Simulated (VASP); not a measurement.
Write the native input for VASP 6.6.1 that does the following.

```
Task                   : single point
Functional             : PBE
Potentials or basis    : VASP PAW PBE potentials, release 64 (Fe, O)
Cutoff                 : 600 eV
k mesh                 : 8 × 8 × 8
Occupations            : gaussian, width 0.05 eV
Spin                   : collinear spin, ferromagnetic start
Starting moments       : [3.81, 0.28] μB
Hubbard terms          : Fe d U = 2.0 eV
Dipole correction      : no
Further INCAR settings : ALGO = Normal; EDIFF = 1e-06; NBANDS = 18
```

The structure of FeO lies in POSCAR:

```
FeO
1.0
    1.5176821100      0.8762341800      2.5157945800
   -1.5176821100      0.8762341800      2.5157945800
    0.0000000000     -1.7524683500      2.5157945800
Fe O
1 1
Direct
    0.0000000000      0.0000000000      0.0000000000
    0.5000000000      0.5000000000      0.5000000000
```

One way to write it, as run:

INCAR

```
  ALGO = Normal
  EDIFF = 1E-6
  ENCUT = 600
  GGA = PE
  GGA_COMPAT = F
  ISIF = 2
  ISMEAR = 0
  ISPIN = 2
  LASPH = T
  LCHARG = T
  LDAU = T
  LDAUJ = 0 0
  LDAUL = 2 -1
  LDAUPRINT = 1
  LDAUTYPE = 2
  LDAUU = 2 0
  LELF = T
  LMAXMIX = 4
  LORBIT = 11
  LREAL = F
  LVHAR = T
  LWAVE = F
  MAGMOM = 3.81 0.28
  NBANDS = 18
  NELM = 200
  PREC = Accurate
  SIGMA = 0.05
```

KPOINTS

```
k-points
0
Gamma
  8 8 8
```

Potentials or basis: VASP PAW PBE potentials, release 64 (Fe, O).

The run is started by

```console
$ cat potpaw_PBE.64/Fe/POTCAR potpaw_PBE.64/O/POTCAR > POTCAR
$ mpirun -np 1 vasp_std > vasp.out
```

It gave:

- Pressure: -0.7 GPa
- Band gap on the k mesh: zero (filled and empty bands overlap)
- Net moment: 4.00 μB per cell
- Site moments: Fe +3.72; O +0.25 μB
- Valence electrons inside the program's atomic spheres: Fe 6.73; O 5.00

Caveat: a cell with one magnetic atom can't hold antiferromagnetic order, which such compounds often take.

Wall time 64 s on 1 thread of Intel Xeon 8481C, with other jobs on the host, peak memory 0.18 GiB.
